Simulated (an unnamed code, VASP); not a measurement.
# SiS2 in VASP and in the unnamed code

```
S Si
1.0
     5.87193    0.00000    0.00000
     0.00000    7.62110    0.00000
     0.00000    0.00000   23.18458
S Si
8 4
Direct
  0.18864 0.63702 0.43132
  0.68864 0.86298 0.43132
  0.21232 0.11348 0.44150
  0.71232 0.38652 0.44150
  0.81908 0.61348 0.55850
  0.31908 0.88652 0.55850
  0.84276 0.13701 0.56868
  0.34276 0.36299 0.56868
  0.35065 0.86409 0.46669
  0.85065 0.63591 0.46669
  0.68075 0.36408 0.53331
  0.18075 0.13592 0.53331
```

Alike in both runs: functional PBE; dispersion D3(BJ); k mesh 5 × 4 × 1; occupations gaussian, width 0.05 eV; no spin polarisation.

The unnamed code relaxed the structure, and its values are those at the end. VASP's run is a single point on that final structure, the one shown.

|  | VASP | unnamed code |
| --- | --- | --- |
| version | VASP 6.6.1 | unnamed code |
| potentials or method | VASP PAW PBE potentials, release 64 (S, Si) | scalar-relativistic, plane waves, PAW |
| plane-wave cutoff (eV) | 400 | 420 |
| valence electrons in the cell | 64 | 64 |

```tsv
	VASP	unnamed code	unnamed code less VASP
gap on the k mesh at the Fermi level (eV)	3.34	3.31	-0.025
rms of the force components (eV/Å)	0.019	0.001	-0.0180
```

How long it took:

- unnamed code: 126 s of wall time on 1 thread of an Arm Neoverse N1, started by `dft run input.yaml --threads 1 --pin off --max-ram 2211MiB --backend cpu --events-out ev --progress --plain --runs-dir out`.

Each time is that of a single run on a host shared with other jobs, which can slow it. The unnamed code's time covers its whole relaxation, of 2 steps. The unnamed code was a development build.
